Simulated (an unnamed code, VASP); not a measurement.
## MnCu2: VASP beside the unnamed code

```
Mn Cu
1.0
     2.52921    0.00000    0.00000
    -1.26461    2.19036    0.00000
     0.00000    0.00000    7.36821
Mn Cu
1 2
Direct
  0.00000 0.00000 0.50000
  0.00000 0.00000 0.16752
  0.00000 0.00000 0.83248
```

Alike in both runs: functional PBE; k mesh 12 × 12 × 4; occupations gaussian, width 0.1 eV; collinear spin.

The unnamed code relaxed the structure, and its values are those at the end. VASP's run is a single point on that final structure, the one shown.

```csv
,VASP,unnamed code
version,VASP 6.6.1,unnamed code
potentials or method,"VASP PAW PBE potentials, release 64 (Mn_pv, Cu)","scalar-relativistic, plane waves, PAW"
plane-wave cutoff (eV),600,420
valence electrons in the cell,35,53
```

The unnamed code gave:

- gap on the k mesh at the Fermi level (eV): none
- pressure (GPa): 0.0
- rms of the force components (eV/Å): 0.006
- net moment per atom (μB): 1.11
- size of the moment on the site where the two differ most (μB): 2.99

What did VASP give for the same quantities?

gap on the k mesh at the Fermi level (eV): none; pressure (GPa): 0.3; rms of the force components (eV/Å): 0.003; net moment per atom (μB): 1.11; size of the moment on the site where the two differ most (μB): 3.09.

Site moments also hang on the region over which each program counts them. A gap of «none» marks a metal or a gap that the smearing closes. With one functional, cell and mesh, what is left measures potentials, basis and numerics. VASP's potentials hold 35 valence electrons a cell and the unnamed code's 53, so a difference there can come from the potentials and not from the codes. The unnamed code's warnings: cell relax basis refresh.

Cost of the runs:

- unnamed code: 235 s of wall time on 1 thread of an Intel Xeon at 2.7 GHz, started by `dft run input.yaml --threads 1 --pin off --max-ram 2560MiB --backend cpu --events-out ev --progress --plain --runs-dir out`.

Each run was timed once on a host shared with other jobs, which can slow it. The unnamed code's time covers its whole relaxation, of 20 steps. The unnamed code was a development build. These times show the scale of the cost.
